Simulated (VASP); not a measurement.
C: single point with PBEsol+D3(BJ)

Crystal: C.

```
C
1.0
     0.00000    1.41918   -3.28297
    -2.45809    0.00000    0.00000
     2.04841    9.69773    2.18865
C
10
Direct
  0.27800 0.32219 0.86663
  0.74467 0.65553 0.06663
  0.87800 0.32219 0.26663
  0.01134 0.98886 0.46663
  0.14467 0.65553 0.66663
  0.78866 0.21114 0.13337
  0.92200 0.87781 0.33337
  0.05533 0.54447 0.53337
  0.18866 0.21114 0.73337
  0.32200 0.87781 0.93337
```

```yaml
Program: VASP 6.6.1
Task: single point
Functional: PBEsol
Dispersion: D3(BJ)
Potentials_or_basis: VASP PAW PBE potentials, release 64 (C)
Cutoff: 520 eV
k_mesh: 8 × 11 × 3
Occupations: gaussian, width 0.05 eV
Spin: no spin polarisation
Dipole_correction: no
Further_INCAR_settings: ALGO = Normal; EDIFF = 1e-06; NBANDS = 31
```

```json
{
 "Pressure": "-1.9 GPa",
 "Largest force": "2.914 eV/Å",
 "Band gap on the k mesh": "zero (bands 20 and 21 overlap by 0.18 eV)",
 "Dispersion energy per atom": "-0.117 eV"
}
```

Forces on the atoms (eV/Å):
```
C   -0.097  1.165 -0.566
C   -2.467  0.341  1.513
C   -0.362  0.450 -0.293
C   -0.056  0.007  0.066
C   -0.040  0.056 -0.002
C    0.097 -1.165  0.566
C    0.040 -0.056  0.002
C    0.056 -0.007 -0.066
C    0.362 -0.450  0.293
C    2.467 -0.341 -1.513
```

Stress tensor (GPa, compression positive):
```
 -2.70 -10.03  -0.37
-10.03  -2.04   4.91
 -0.37   4.91  -0.85
```

Levels at points of the mesh, in eV from the Fermi level:
```tsv
k point	band 17	band 18	band 19	band 20	band 21	band 22	band 23	band 24
(0.00, 0.00, 0.00)	-3.80	-3.15	-2.45	-1.72	0.70	2.13	4.60	4.84
(0.50, 0.00, 0.00)	-3.86	-3.14	-2.83	-0.67	1.66	3.35	5.58	7.68
```

It took 2.1 min on 1 thread of Intel(R) Xeon(R) 6975P-C (Granite Rapids), on a shared host, peak memory 0.34 GiB.

Caveat: the PAW data sets were made with another functional, which shifts forces and pressure a little.
